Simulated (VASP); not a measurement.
# AlP (F-43m) in VASP: notebook

Runs on AlP. Level: PBE. Tasks: single point.

Program: VASP 6.6.1. These are calculated values, not measurements. Logs are shortened: lines on timing, memory, paths and dates and some standing lists are left out, and cuts for length are marked.

### Step 1. The cell of the first run

Symmetry: F-43m, No. 216, cubic system. Conventional cell: a = 5.269 Å, b = 5.269 Å, c = 5.269 Å, α = 90.00°, β = 90.00°, γ = 90.00°. Within 3.0 Å of Al (site symmetry -43m) lie 4 P at 2.28 Å. Within 3.0 Å of P (site symmetry -43m) lie 4 Al at 2.28 Å.

### Step 2. Single point, PBE

The input, INCAR:

```
SYSTEM = AlP
PREC = Accurate ; ENCUT = 500
EDIFF = 1E-6 ; ISMEAR = 0
SIGMA = 0.01 ; LREAL = .False.
LASPH = .True. ; NELM = 120
ALGO = Normal ; ISIF = 2
LWAVE = .False. ; LCHARG = .True.
GGA = PE ; LELF = .True.
LVHAR = .True. ; NBANDS = 11
GGA_COMPAT = .False.
```

The input, KPOINTS:

```
regular mesh
0
Gamma
  4 4 4
  0 0 0
```

The input, POSCAR:

```
AlP
1.0
    0.0000000000      2.6344500000      2.6344500000
    2.6344500000      0.0000000000      2.6344500000
    2.6344500000      2.6344500000      0.0000000000
Al P
1 1
Direct
    0.0000000000      0.0000000000      0.0000000000
    0.2500000000      0.2500000000      0.2500000000
```

Potentials or basis: VASP PAW PBE potentials, release 64 (Al, P).

Launch:

```sh
> cat potpaw_PBE.64/Al/POTCAR potpaw_PBE.64/P/POTCAR > POTCAR
> mpirun -np 1 vasp_std > vasp.out
```

OUTCAR:

```text
SYSTEM = AlP
   PREC = Accurate
   ENCUT = 500
   EDIFF = 1E-6
   ISMEAR = 0
   LREAL = .False.
   LASPH = .True.
   NELM = 120
   ISIF = 2
   GGA = PE

 ion  position               nearest neighbor table
   1  0.000  0.000  0.000-   2 2.28   2 2.28   2 2.28   2 2.28
   2  0.250  0.250  0.250-   1 2.28   1 2.28   1 2.28   1 2.28

  LATTYP: Found a face centered cubic cell.
 ALAT       =     5.2689000000

  Lattice vectors:

 A1 = (   0.0000000000,   2.6344500000,   2.6344500000)
 A2 = (   2.6344500000,   0.0000000000,   2.6344500000)
 A3 = (   2.6344500000,   2.6344500000,   0.0000000000)

Analysis of symmetry for initial positions (statically):
=====================================================================
 Subroutine PRICEL returns:
 Original cell was already a primitive cell.

 Routine SETGRP: Setting up the symmetry group for a
 face centered cubic supercell.

 Subroutine GETGRP returns: Found 24 space group operations
 (whereof 24 operations were pure point group operations)
 out of a pool of 48 trial point group operations.

The static configuration has the point symmetry T_d .

Analysis of symmetry for dynamics (positions and initial velocities):
=====================================================================
 Subroutine PRICEL returns:
 Original cell was already a primitive cell.

 Routine SETGRP: Setting up the symmetry group for a
 face centered cubic supercell.

 Subroutine GETGRP returns: Found 24 space group operations
 (whereof 24 operations were pure point group operations)
 out of a pool of 48 trial point group operations.

The dynamic configuration has the point symmetry T_d .

 Subroutine INISYM returns: Found 24 space group operations
 (whereof 24 operations are pure point group operations),
 and found     1 'primitive' translations

----------------------------------------------------------------------------------------

                                     Primitive cell

  volume of cell :      36.5679

  direct lattice vectors                    reciprocal lattice vectors
     0.000000000  2.634450000  2.634450000    -0.189792936  0.189792936  0.189792936
     2.634450000  0.000000000  2.634450000     0.189792936 -0.189792936  0.189792936
     2.634450000  2.634450000  0.000000000     0.189792936  0.189792936 -0.189792936

  length of vectors
     3.725674919  3.725674919  3.725674919     0.328731008  0.328731008  0.328731008

  position of ions in fractional coordinates (direct lattice)
     0.000000000  0.000000000  0.000000000
[... 68 lines left out ...]
   ISYM   =      2    0-nonsym 1-usesym 2-fastsym
   POTIM  = 0.5000    time-step for ionic-motion
   TEBEG  =    0.0;   TEEND  =   0.0 temperature during run
   PSTRESS=    0.0 pullay stress
   NELECT =       8.0000    total number of electrons
   NUPDOWN=      -1.0000    fix difference up-down
   EMIN   =  10.00;   EMAX   =-10.00  energy-range for DOS
   EFERMI =   0.00;   METHOD = LEGACY
   ISMEAR =     0;   SIGMA  =   0.01  broadening in eV -4-tet -1-fermi 0-gaus
   EFERMI_NEDOS =   21; number of points for ismear=-14 and -15
   IALGO  =     38    algorithm
   IMIX   =      4    mixing-type and parameters
     AMIX     =   0.40;   BMIX     =  1.00
     AMIX_MAG =   1.60;   BMIX_MAG =  1.00
  volume/ion in A,a.u.               =      18.28       123.39
  Fermi-wavevector in a.u.,A,eV,Ry     =   0.986442  1.864105 13.239390  0.973068
  Thomas-Fermi vector in A             =   2.117823
   LORBIT       =      0    0 simple, 1 ext, 2 COOP (PROOUT), +10 PAW based schemes
   GGA     = PE    functional components
   LHFCALC =     F    Hartree Fock is set to
   AEXX    =    0.0000 exact exchange contribution
   IVDW    =     0    specifies the selected vdW correction
   LEPSILON=     F    determine dielectric tensor
   LRPA    =     F    only Hartree local field effects (RPA)
 non-spin polarized calculation
 Gauss-broadening in eV      SIGMA  =   0.01
  energy-cutoff  :      500.00
  volume of cell :       36.57
 maximum number of plane-waves:       950
   NGX = 13   NGY = 13   NGZ = 13

 number of electron       8.0000001 magnetization

 Free energy of the ion-electron system (eV)
  ---------------------------------------------------
  ext. energy  EPLUGINS =         0.00000000
  ---------------------------------------------------
  free energy    TOTEN  =       -10.06160171 eV

  energy without entropy =      -10.06160171  energy(sigma->0) =      -10.06160171

 E-fermi :   5.7086     XC(G=0):  -9.6135

 val. band max:        5.6513183409   @ k =   0.0000   0.0000   0.0000
 cond. band min:       6.9696243166   @ k =   0.5000   0.5000   0.0000
 fundamental gap:      1.3183059757
 Fermi energy:         5.7085835159

 k-point     1 :       0.0000    0.0000    0.0000
  band No.  band energies     occupation
      1      -6.5095      2.00000
      2       5.6513      2.00000
      3       5.6513      2.00000
      4       5.6513      2.00000
      5       9.8872      0.00000
      6      10.3313      0.00000
      7      10.3313      0.00000
      8      10.3313      0.00000
      9      14.5765      0.00000
     10      14.5765      0.00000
     11      16.7046      0.00000
[... 85 lines left out ...]
 k-point     8 :      -0.2500    0.5000    0.2500
  band No.  band energies     occupation
      1      -3.6935      2.00000
      2       0.4316      2.00000
      3       2.0447      2.00000
      4       2.4520      2.00000
      5       9.9655      0.00000
      6      11.8373      0.00000
      7      12.0927      0.00000
      8      12.3618      0.00000
      9      17.7909      0.00000
     10      18.1944      0.00000
     11      19.8515      0.00000

------------------------ aborting loop because EDIFF is reached ----------------------------------------

  FORCE on cell =-STRESS in cart. coord.  units (eV):
  Direction    XX          YY          ZZ          XY          YZ          ZX
  --------------------------------------------------------------------------------------
  -------------------------------------------------------------------------------------
  Total        3.4091512      3.4091512      3.4091512      0.0000000      0.0000000      0.0000000
  in kB      149.3677941    149.3677941    149.3677941      0.0000000      0.0000000      0.0000000
  external PRESSURE =     149.3677941 kB  Pullay stress =       0.0000000 kB

 VOLUME and BASIS-vectors are now :
 -----------------------------------------------------------------------------
  energy-cutoff  :      500.00
  volume of cell :       36.57
      direct lattice vectors                 reciprocal lattice vectors
     0.000000000  2.634450000  2.634450000    -0.189792936  0.189792936  0.189792936
     2.634450000  0.000000000  2.634450000     0.189792936 -0.189792936  0.189792936
     2.634450000  2.634450000  0.000000000     0.189792936  0.189792936 -0.189792936

 POSITION                                       TOTAL-FORCE (eV/Angst)
 -----------------------------------------------------------------------------------
      0.00000      0.00000      0.00000         0.000000      0.000000      0.000000
      1.31723      1.31723      1.31723        -0.000000     -0.000000     -0.000000
 -----------------------------------------------------------------------------------
    total drift:                                0.000000      0.000000      0.000000

  FREE ENERGIE OF THE ION-ELECTRON SYSTEM (eV)
  ---------------------------------------------------
  free  energy   TOTEN  =       -10.0616017145 eV

  energy  without entropy=      -10.0616017145  energy(sigma->0) =      -10.06160171
```

stdout:

```text
POSCAR found type information on POSCAR AlP
 POSCAR found :  2 types and       2 ions
 scaLAPACK will be used
 LDA part: xc-table for (Slater+PW92), standard interpolation
 POSCAR, INCAR and KPOINTS ok, starting setup
 FFT: planning ... GRIDC
 FFT: planning ... GRID_SOFT
 FFT: planning ... GRID
 WAVECAR not read
 entering main loop
```

It took 5.2 s on 1 thread of AMD EPYC 7R43 (Zen 3), shared host; peak memory 0.11 GiB.

What came out:

| Property | Result |
| --- | --- |
| Free energy | -10.0616 eV |
| Pressure | 14.9 GPa |
| Band gap on the k mesh | 1.32 eV, indirect (least direct gap 3.66 eV) |

Caveat: the k points lie up to 0.52 Å⁻¹ apart.

### Step 3. Single point, PBE

The input, INCAR:

```
PREC = Accurate ; ENCUT = 500
EDIFF = 1E-6 ; ISMEAR = 0
SIGMA = 0.01 ; LREAL = False
LASPH = True ; NELM = 120
ALGO = Normal ; ISIF = 2
LWAVE = False ; LCHARG = False
GGA = PE ; NBANDS = 11
GGA_COMPAT = False
```

The input, KPOINTS:

```
Automatic mesh
0
Gamma
  4 4 4
```

POSCAR is that of step 2.

Potentials or basis: VASP PAW PBE potentials, release 64 (Al, P).

Launch:

```sh
> cat potpaw_PBE.64/Al/POTCAR potpaw_PBE.64/P/POTCAR > POTCAR
> mpirun -np 1 vasp_std > vasp.out
```

Wall time 4.5 s (1 thread of AMD EPYC 7R43 (Zen 3), shared host); peak memory 0.11 GiB.

The run converged. Its results:

* Free energy: -10.0616 eV
* Pressure: 14.9 GPa
* Band gap on the k mesh: 1.32 eV, indirect (least direct gap 3.66 eV)

Levels at points of the mesh, in eV from the valence-band top:
| k point | band 2 | band 3 | band 4 | band 5 | band 6 | band 7 |
| --- | --- | --- | --- | --- | --- | --- |
| (0.00, 0.00, 0.00) | 0.00 | 0.00 | 0.00 | 4.24 | 4.68 | 4.68 |
| (0.50, 0.00, 0.00) | -6.05 | -0.83 | -0.83 | 3.20 | 4.80 | 4.80 |
| (0.50, 0.50, 0.00) | -5.71 | -2.34 | -2.34 | 1.32 | 2.39 | 11.97 |

Caveat: the k points lie up to 0.52 Å⁻¹ apart.
